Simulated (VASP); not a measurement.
# CoSi2 (Fm-3m) in VASP: single point with PBE

Aim: the single point of CoSi2 with PBE.

Program: VASP 6.6.1. These are calculated values, not measurements. Logs are shortened: lines on timing, memory, paths and dates and some standing lists are left out, and cuts for length are marked.

## 1. The cell of the first run

Symmetry: Fm-3m, No. 225, cubic system. Conventional cell: a = 5.356 Å, b = 5.356 Å, c = 5.356 Å, α = 90.00°, β = 90.00°, γ = 90.00°. Co (site symmetry m-3m) has 8 Si at 2.32 Å within 3.1 Å. Within 3.1 Å of Si (site symmetry -43m) lie 4 Co at 2.32 Å and 6 Si at 2.68 Å.

## 2. Single point, PBE

INCAR reads:

```
SYSTEM = CoSi2
PREC = Accurate
ENCUT = 600
EDIFF = 1E-6
ISMEAR = 0
SIGMA = 0.1
LREAL = .False.
LASPH = .True.
NELM = 120
ALGO = Normal
ISIF = 2
LWAVE = .False.
LCHARG = .False.
GGA = PE
NBANDS = 16
GGA_COMPAT = .False.
```

KPOINTS reads:

```
Automatic mesh
0
Gamma
  10 10 10
  0 0 0
```

POSCAR reads:

```
CoSi2
1.0
    0.0000000000      2.6780000000      2.6780000000
    2.6780000000      0.0000000000      2.6780000000
    2.6780000000      2.6780000000      0.0000000000
Co Si
1 2
Direct
    0.0000000000      0.0000000000      0.0000000000
    0.2500000000      0.2500000000      0.2500000000
    0.7500000000      0.7500000000      0.7500000000
```

Potentials or basis: VASP PAW PBE potentials, release 64 (Co, Si).

Run with:

```console
cat potpaw_PBE.64/Co/POTCAR potpaw_PBE.64/Si/POTCAR > POTCAR
mpirun -np 1 vasp_std > vasp.out
```

OUTCAR:

```text
SYSTEM = CoSi2
   PREC = Accurate
   ENCUT = 600
   EDIFF = 1E-6
   ISMEAR = 0
   LREAL = .False.
   LASPH = .True.
   NELM = 120
   ISIF = 2
   GGA = PE

 ion  position               nearest neighbor table
   1  0.000  0.000  0.000-   3 2.32   2 2.32   3 2.32   2 2.32   3 2.32   3 2.32   2 2.32   2 2.32

   2  0.250  0.250  0.250-   1 2.32   1 2.32   1 2.32   1 2.32   3 2.68   3 2.68   3 2.68   3 2.68
                             3 2.68   3 2.68
   3  0.750  0.750  0.750-   1 2.32   1 2.32   1 2.32   1 2.32   2 2.68   2 2.68   2 2.68   2 2.68
                             2 2.68   2 2.68

  LATTYP: Found a face centered cubic cell.
 ALAT       =     5.3560000000

  Lattice vectors:

 A1 = (   0.0000000000,   2.6780000000,   2.6780000000)
 A2 = (   2.6780000000,   0.0000000000,   2.6780000000)
 A3 = (   2.6780000000,   2.6780000000,   0.0000000000)

Analysis of symmetry for initial positions (statically):
=====================================================================
 Subroutine PRICEL returns:
 Original cell was already a primitive cell.

 Routine SETGRP: Setting up the symmetry group for a
 face centered cubic supercell.

 Subroutine GETGRP returns: Found 48 space group operations
 (whereof 48 operations were pure point group operations)
 out of a pool of 48 trial point group operations.

The static configuration has the point symmetry O_h .

Analysis of symmetry for dynamics (positions and initial velocities):
=====================================================================
 Subroutine PRICEL returns:
 Original cell was already a primitive cell.

 Routine SETGRP: Setting up the symmetry group for a
 face centered cubic supercell.

 Subroutine GETGRP returns: Found 48 space group operations
 (whereof 48 operations were pure point group operations)
 out of a pool of 48 trial point group operations.

The dynamic configuration has the point symmetry O_h .

 Subroutine INISYM returns: Found 48 space group operations
 (whereof 48 operations are pure point group operations),
 and found     1 'primitive' translations

----------------------------------------------------------------------------------------

                                     Primitive cell

  volume of cell :      38.4115

  direct lattice vectors                    reciprocal lattice vectors
     0.000000000  2.678000000  2.678000000    -0.186706497  0.186706497  0.186706497
     2.678000000  0.000000000  2.678000000     0.186706497 -0.186706497  0.186706497
     2.678000000  2.678000000  0.000000000     0.186706497  0.186706497 -0.186706497

  length of vectors
     3.787263920  3.787263920  3.787263920     0.323385140  0.323385140  0.323385140

  position of ions in fractional coordinates (direct lattice)
     0.000000000  0.000000000  0.000000000
     0.250000000  0.250000000  0.250000000
     0.750000000  0.750000000  0.750000000

  ion indices of the primitive-cell ions
   primitive index   ion index
                 1           1
                 2           2
                 3           3

----------------------------------------------------------------------------------------

 KPOINTS: Automatic mesh

Automatic generation of k-mesh.
 Grid dimensions read from file:
 generate k-points for:   10   10   10

 Generating k-lattice:

  Cartesian coordinates                     Fractional coordinates (reciprocal lattice)
    -0.018670650  0.018670650  0.018670650     0.100000000  0.000000000  0.000000000
     0.018670650 -0.018670650  0.018670650     0.000000000  0.100000000  0.000000000
     0.018670650  0.018670650 -0.018670650     0.000000000  0.000000000  0.100000000

  Length of vectors
     0.032338514  0.032338514  0.032338514

  Shift w.r.t. Gamma in fractional coordinates (k-lattice)
     0.000000000  0.000000000  0.000000000

 Subroutine IBZKPT returns following result:
 ===========================================

 Found     47 irreducible k-points:

 Following reciprocal coordinates:
            Coordinates               Weight
  0.000000  0.000000  0.000000      1.000000
  0.100000  0.000000  0.000000      8.000000
  0.200000  0.000000  0.000000      8.000000
  0.300000  0.000000  0.000000      8.000000
  0.400000  0.000000  0.000000      8.000000
  0.500000  0.000000  0.000000      4.000000
[... 16 lines left out ...]
  0.300000  0.300000  0.000000      6.000000
  0.400000  0.300000  0.000000     24.000000
 [... further k-points ...]
   k-points           NKPTS =     47   k-points in BZ     NKDIM =     47   number of bands    NBANDS=     16
   number of dos      NEDOS =    301   number of ions     NIONS =      3
   total plane-waves  NPLWV =  27000
   dimension x,y,z NGX =    30 NGY =   30 NGZ =   30
   dimension x,y,z NGXF=    60 NGYF=   60 NGZF=   60
   ions per type =               1   2
   NGX,Y,Z   is equivalent  to a cutoff of  13.17, 13.17, 13.17 a.u.
   NGXF,Y,Z  is equivalent  to a cutoff of  26.34, 26.34, 26.34 a.u.
 SYSTEM =  CoSi2
   PREC   = accura    normal or accurate (medium, high low for compatibility)
   ISTART =      0    job   : 0-new  1-cont  2-samecut
   ICHARG =      2    charge: 1-file 2-atom 10-const
   ISPIN  =      1    spin polarized calculation?
   LNONCOLLINEAR =      F non collinear calculations
   LSORBIT =      F    spin-orbit coupling
   LASPH  =      T    aspherical Exc in radial PAW
   ENCUT  =  600.0 eV  44.10 Ry    6.64 a.u.   7.56  7.56  7.56*2*pi/ulx,y,z
   NELM   =    120;   NELMIN=  2; NELMDL= -5     # of ELM steps
   EDIFF  = 0.1E-05   stopping-criterion for ELM
   LREAL  =      F    real-space projection
   EDIFFG = 0.1E-04   stopping-criterion for IOM
   NSW    =      0    number of steps for IOM
   IBRION =     -1    ionic relax: 0-MD 1-quasi-New 2-CG
   NFREE  =      0    steps in history (QN), initial steepest desc. (CG)
   ISIF   =      2    stress and relaxation
   ISYM   =      2    0-nonsym 1-usesym 2-fastsym
   POTIM  = 0.5000    time-step for ionic-motion
   TEBEG  =    0.0;   TEEND  =   0.0 temperature during run
   PSTRESS=    0.0 pullay stress
   NELECT =      17.0000    total number of electrons
   NUPDOWN=      -1.0000    fix difference up-down
   EMIN   =  10.00;   EMAX   =-10.00  energy-range for DOS
   EFERMI =   0.00;   METHOD = LEGACY
   ISMEAR =     0;   SIGMA  =   0.10  broadening in eV -4-tet -1-fermi 0-gaus
   EFERMI_NEDOS =   21; number of points for ismear=-14 and -15
   IALGO  =     38    algorithm
   IMIX   =      4    mixing-type and parameters
     AMIX     =   0.40;   BMIX     =  1.00
     AMIX_MAG =   1.60;   BMIX_MAG =  1.00
  volume/ion in A,a.u.               =      12.80        86.40
  Fermi-wavevector in a.u.,A,eV,Ry     =   1.247586  2.357596 21.177078  1.556471
  Thomas-Fermi vector in A             =   2.381712
   LORBIT       =      0    0 simple, 1 ext, 2 COOP (PROOUT), +10 PAW based schemes
   GGA     = PE    functional components
   LHFCALC =     F    Hartree Fock is set to
   AEXX    =    0.0000 exact exchange contribution
   IVDW    =     0    specifies the selected vdW correction
   LEPSILON=     F    determine dielectric tensor
   LRPA    =     F    only Hartree local field effects (RPA)
 non-spin polarized calculation
 Gauss-broadening in eV      SIGMA  =   0.10
  energy-cutoff  :      600.00
  volume of cell :       38.41
 maximum number of plane-waves:      1307
   NGX = 15   NGY = 15   NGZ = 15

 number of electron      17.0000005 magnetization

 Free energy of the ion-electron system (eV)
  ---------------------------------------------------
  ext. energy  EPLUGINS =         0.00000000
  ---------------------------------------------------
  free energy    TOTEN  =       -19.29777184 eV

  energy without entropy =      -19.29400457  energy(sigma->0) =      -19.29588821

 E-fermi :  10.0836     XC(G=0): -11.7462

 val. band max:       10.0291777256   @ k =   0.4000   0.0000   0.0000
 cond. band min:      10.1063963620   @ k =  -0.2000   0.3000   0.1000
 fundamental gap:      0.0772186364
 Fermi energy:        10.0836380465

 k-point     1 :       0.0000    0.0000    0.0000
  band No.  band energies     occupation
      1      -3.0314      2.00000
      2       6.0138      2.00000
      3       6.0138      2.00000
      4       6.0138      2.00000
      5       8.1829      2.00000
      6       8.1829      2.00000
[... 8 lines left out ...]
     15      15.7610      0.00000
     16      15.7610      0.00000

 k-point     2 :       0.1000    0.0000    0.0000
  band No.  band energies     occupation
      1      -2.8796      2.00000
      2       5.6414      2.00000
      3       6.0676      2.00000
      4       6.0676      2.00000
      5       8.1387      2.00000
      6       8.1387      2.00000
[... 8 lines left out ...]
     15      15.3617      0.00000
     16      15.4970      0.00000

 k-point     3 :       0.2000    0.0000    0.0000
  band No.  band energies     occupation
      1      -2.4285      2.00000
      2       4.6869      2.00000
      3       6.2089      2.00000
      4       6.2089      2.00000
      5       8.0574      2.00000
      6       8.0574      2.00000
[... 8 lines left out ...]
     15      16.0595      0.00000
     16      16.8881      0.00000

 k-point     4 :       0.3000    0.0000    0.0000
  band No.  band energies     occupation
      1      -1.6914      2.00000
      2       3.3957      2.00000
      3       6.3735      2.00000
      4       6.3735      2.00000
      5       8.0651      2.00000
      6       8.0651      2.00000
[... 8 lines left out ...]
     15      17.5343      0.00000
     16      18.3155      0.00000

 k-point     5 :       0.4000    0.0000    0.0000
  band No.  band energies     occupation
      1      -0.6986      2.00000
      2       1.9805      2.00000
      3       6.4794      2.00000
      4       6.4794      2.00000
      5       8.1195      2.00000
      6       8.2624      2.00000
[... 8 lines left out ...]
     15      19.2215      0.00000
     16      19.8827      0.00000

 k-point     6 :       0.5000    0.0000    0.0000
  band No.  band energies     occupation
      1       0.2850      2.00000
      2       0.8401      2.00000
      3       6.5088      2.00000
      4       6.5088      2.00000
      5       7.9184      2.00000
      6       8.4628      2.00000
[... 8 lines left out ...]
     15      20.4589      0.00000
     16      21.1934      0.00000
[... 267 lines left out ...]
 k-point    21 :      -0.3000    0.2000    0.0000
  band No.  band energies     occupation
      1      -0.5488      2.00000
      2       2.6657      2.00000
      3       5.2072      2.00000
      4       6.9316      2.00000
      5       7.4465      2.00000
      6       7.5271      2.00000
[... 8 lines left out ...]
     15      17.8868      0.00000
     16      20.1338      0.00000

 k-point    22 :      -0.2000    0.2000    0.0000
  band No.  band energies     occupation
      1      -1.4470      2.00000
      2       3.6436      2.00000
      3       5.5068      2.00000
      4       6.7745      2.00000
      5       7.4775      2.00000
      6       8.3045      2.00000
[... 8 lines left out ...]
     15      17.4319      0.00000
     16      20.1059      0.00000

 k-point    23 :       0.3000    0.3000    0.0000
  band No.  band energies     occupation
      1      -1.2504      2.00000
      2       4.2696      2.00000
      3       5.9870      2.00000
      4       6.1701      2.00000
      5       6.1701      2.00000
      6       8.5496      2.00000
[... 8 lines left out ...]
     15      18.4938      0.00000
     16      20.5641      0.00000

 k-point    24 :       0.4000    0.3000    0.0000
  band No.  band energies     occupation
      1      -0.5454      2.00000
      2       3.7123      2.00000
      3       5.1439      2.00000
      4       6.2562      2.00000
      5       6.2809      2.00000
      6       8.3449      2.00000
[... 8 lines left out ...]
     15      20.0100      0.00000
     16      21.9975      0.00000

 [... further k-points ...]

------------------------ aborting loop because EDIFF is reached ----------------------------------------

  FORCE on cell =-STRESS in cart. coord.  units (eV):
  Direction    XX          YY          ZZ          XY          YZ          ZX
  --------------------------------------------------------------------------------------
  -------------------------------------------------------------------------------------
  Total        0.0282947      0.0282947      0.0282947     -0.0000000     -0.0000000      0.0000000
  in kB        1.1801951      1.1801951      1.1801951     -0.0000000     -0.0000000      0.0000000
  external PRESSURE =       1.1801951 kB  Pullay stress =       0.0000000 kB

 VOLUME and BASIS-vectors are now :
 -----------------------------------------------------------------------------
  energy-cutoff  :      600.00
  volume of cell :       38.41
      direct lattice vectors                 reciprocal lattice vectors
     0.000000000  2.678000000  2.678000000    -0.186706497  0.186706497  0.186706497
     2.678000000  0.000000000  2.678000000     0.186706497 -0.186706497  0.186706497
     2.678000000  2.678000000  0.000000000     0.186706497  0.186706497 -0.186706497

 POSITION                                       TOTAL-FORCE (eV/Angst)
 -----------------------------------------------------------------------------------
      0.00000      0.00000      0.00000        -0.000000      0.000000      0.000000
      1.33900      1.33900      1.33900        -0.000000     -0.000000     -0.000000
      4.01700      4.01700      4.01700         0.000000      0.000000      0.000000
 -----------------------------------------------------------------------------------
    total drift:                                0.000000     -0.000000     -0.000000

  FREE ENERGIE OF THE ION-ELECTRON SYSTEM (eV)
  ---------------------------------------------------
  free  energy   TOTEN  =       -19.2977718409 eV

  energy  without entropy=      -19.2940045734  energy(sigma->0) =      -19.29588821
```

Run time: 42 s. Hardware: 1 thread of Intel Xeon 8481C, shared host; peak memory 0.19 GiB.

Results:

```yaml
Free_energy: -19.2978 eV
Pressure: 0.1 GPa
Band_gap_on_the_k_mesh: zero (an odd number of electrons rules out a gap without spin polarisation)
```

Levels at points of the mesh, in eV from the Fermi level:
| k point | band 7 | band 8 | band 9 | band 10 | band 11 | band 12 |
| --- | --- | --- | --- | --- | --- | --- |
| (0.00, 0.00, 0.00) | 0.77 | 3.42 | 3.42 | 3.42 | 3.46 | 3.46 |
| (0.50, 0.00, 0.00) | -1.62 | -0.46 | -0.46 | 2.70 | 3.42 | 3.42 |
| (0.50, 0.50, 0.00) | -1.95 | -1.90 | -1.33 | 1.58 | 2.93 | 8.56 |

Caveat: an odd number of electrons without spin polarisation forces a metal; a magnetic or distorted state may lie lower. Spin polarisation is off, so any magnetic state and its effect on volume and gap are missing.

The gap in the log of VASP goes by the Fermi energy; the results here count the filled bands.